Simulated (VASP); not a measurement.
Crystal: FeO.

```
Fe O
1.0
    -1.60210    1.60210    2.08339
     1.60210   -1.60210    2.08339
     1.60210    1.60210   -2.08339
Fe O
1 1
Direct
  0.00000 0.00000 0.00000
  0.50000 0.50000 0.00000
```

Base run:

- Program: VASP 6.6.1
- Functional: PBEsol
- Potentials or basis: VASP PAW PBE potentials, release 64 (Fe_sv, O)
- Cutoff: 700 eV
- k mesh: 10 × 10 × 10
- Occupations: fermi-dirac, width 0.05 eV
- Spin: collinear spin, ferromagnetic start
- Starting moments: [3.8, 0.0] μB
- Fixed moment: 3.8 μB

Its results: pressure -19.4 GPa; site moments Fe +3.33; O +0.24 μB.

**Question.** The run is repeated on the same cell with these changes: functional from PBEsol to PBE. What comes out?

**Answer.** Pressure -11.9 GPa; site moments Fe +3.34; O +0.23 μB.

PBE binds less tightly than PBEsol, so the same cell stands under more pressure.

Caveats: the cell stands under tension; the total moment is fixed, so each spin has its own Fermi level and the state may be an excited one; a cell with one magnetic atom can't hold antiferromagnetic order, which such compounds often take; the PAW data sets were made with another functional, which shifts forces and pressure a little (at least some runs).

Wall time of the runs with 2 atoms in the input: PBEsol single point, 83 s on one MPI rank of Intel Xeon 6975P-C (Granite Rapids); PBE single point, 2.4 min on one MPI rank of AMD EPYC 7R43 (Zen 3). Launch command: `mpirun -np 1 vasp_std > vasp.out`. The times give a sense of scale, and aren't a controlled comparison. The hosts were shared, so the times are rough.
